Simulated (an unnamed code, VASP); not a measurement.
# Two plane-wave programs on Mo

```
Mo
1.0
    -1.57100    1.52387    1.57100
     1.57100   -1.52387    1.57100
     1.57100    1.52387   -1.57100
Mo
1
Direct
  0.00000 0.00000 0.00000
```

Change from the starting cell: strain -0.0300 x Voigt [0, 1, 0, 0, 0, 0], atoms carried along.

Alike in both runs: task single point; functional r2SCAN; k mesh 22 × 22 × 22; occupations gaussian, width 0.15 eV; no spin polarisation.

|  | VASP | unnamed code |
| --- | --- | --- |
| version | VASP 6.6.1 | unnamed code |
| potentials or method | VASP PAW PBE potentials, release 64 (Mo_sv) | scalar-relativistic, plane waves, PAW |
| plane-wave cutoff (eV) | 520 | 500 |
| valence electrons in the cell | 14 | 14 |

The unnamed code gave:

| Item | Value |
| --- | --- |
| gap on the k mesh at the Fermi level (eV) | none |
| pressure (GPa) | 11.5 |
| traceless stress, the component that is largest in VASP (GPa) | 7.33 |

**Question.** Which values does VASP return?

**Answer.** gap on the k mesh at the Fermi level (eV): none; pressure (GPa): 12.9; traceless stress, the component that is largest in VASP (GPa): 7.33.

VASP's potentials were made for PBE, not for r2SCAN. A gap of «none» marks a metal or a gap that the smearing closes. With one functional, cell and mesh, what is left measures potentials, basis and numerics.

Time and hardware:

|  | VASP | unnamed code |
| --- | --- | --- |
| wall time | not given | 13 s |
| run on | 1 core | 1 thread |
| processor | Intel Xeon Platinum 8375C (Ice Lake) | Intel Xeon Platinum 8488C (Sapphire Rapids) |
| launch command | `mpirun -np 1 vasp_std > vasp.out` | `dft run input.yaml --threads 1 --pin off --max-ram 2560MiB --backend cpu --events-out ev --progress --plain --runs-dir out` |

Each time is that of a single run on a shared host, so it is rough. A run may also have computed things that aren't shown. The unnamed code was a development build.
